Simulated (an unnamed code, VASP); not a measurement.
## La in VASP and in the unnamed code

Contents of INCAR:

```
SYSTEM = La
ALGO     = Normal         ! electronic algorithm
EDIFF    = 1E-6           ! SCF threshold, eV
ENCUT    = 520            ! plane-wave cutoff, eV
GGA      = CA             ! functional
ISIF     = 2              ! what is computed and relaxed
ISMEAR   = -1             ! smearing method
LASPH    = .TRUE.         ! aspherical terms in the spheres
LCHARG   = .FALSE.        ! write CHGCAR
LREAL    = .FALSE.        ! projectors in reciprocal space
LWAVE    = .FALSE.        ! write WAVECAR
NBANDS   = 30             ! bands
NELM     = 60             ! most SCF steps
PREC     = Accurate       ! precision mode
SIGMA    = 0.1            ! smearing width, eV
```

The input KPOINTS:

```
k-points
0
G
  4 4 1
  0 0 0
```

POSCAR

```
La
1.0
    3.5996230182      0.0000000000      0.0000000000
   -1.7998115091      3.1173649778      0.0000000000
    0.0000000000      0.0000000000     11.5524372057
La
4
Direct
    0.0000000000      1.0000000000      0.0000000000
    1.0000000000      1.0000000000      0.5000000000
    0.3333333333      0.6666666667      0.7500000000
    0.6666666667      0.3333333333      0.2500000000
```

Input for the unnamed code:

```yaml
crystal:
  lattice:
    - [3.5996230182, 0.0, 0.0]
    - [-1.7998115091, 3.1173649778, 0.0]
    - [0.0, 0.0, 11.5524372057]
  atoms:
    - { symbol: La, position: [0.0, 1.0, 0.0] }
    - { symbol: La, position: [1.0, 1.0, 0.5] }
    - { symbol: La, position: [0.3333333333, 0.6666666667, 0.75] }
    - { symbol: La, position: [0.6666666667, 0.3333333333, 0.25] }
hamiltonian:
  xc: lda
  pseudopotentials:
    kind: paw
    paw:
      La: "pseudopotentials/La.paw"
basis:
  ecutwfc: 420
  fft_grid_basis: typed
kpoints:
  mp_grid: { grid: [4, 4, 1], shift: [0, 0, 0] }
magnetization:
  spin_polarized: false
scf:
  occupations: { method: fermi_dirac, width: 0.1 }
  lower_state_search: "off"
output:
  stress: true
```

Alike in both runs: task single point; functional LDA; k mesh 4 × 4 × 1; occupations fermi-dirac, width 0.1 eV; no spin polarisation.

|  | VASP | unnamed code |
| --- | --- | --- |
| version | VASP 6.6.1 | unnamed code |
| potentials or method | VASP PAW LDA potentials, release 64 (La), cutoff 520 eV | plane waves (420 eV) with PAW, scalar-relativistic |
| valence electrons in the cell | 44 | 44 |

|  | VASP | unnamed code | unnamed code less VASP |
| --- | --- | --- | --- |
| pressure (GPa) | -0.8 | -0.7 | +0.12 |
| traceless stress, the component that is largest in VASP (GPa) | 1.84 | 1.83 | -0.009 |

LDA's correlation is that of Perdew and Zunger in VASP and of Perdew and Wang (1992) in the unnamed code.

The k mesh is coarse, so the values compare programs but aren't converged. Spin-orbit coupling is off throughout.

How long it took:

- unnamed code: 0.8 s of wall time on 2 threads of an Arm Neoverse V1, started by `dft run input.yaml --threads 2 --pin off --max-ram 5120MiB --backend cpu --events-out ev --progress --plain --runs-dir out`.

Each run was timed once on a host shared with other jobs, which can slow it. A time includes anything else that the run computed. The unnamed code was a development build. These times show the scale of the cost.
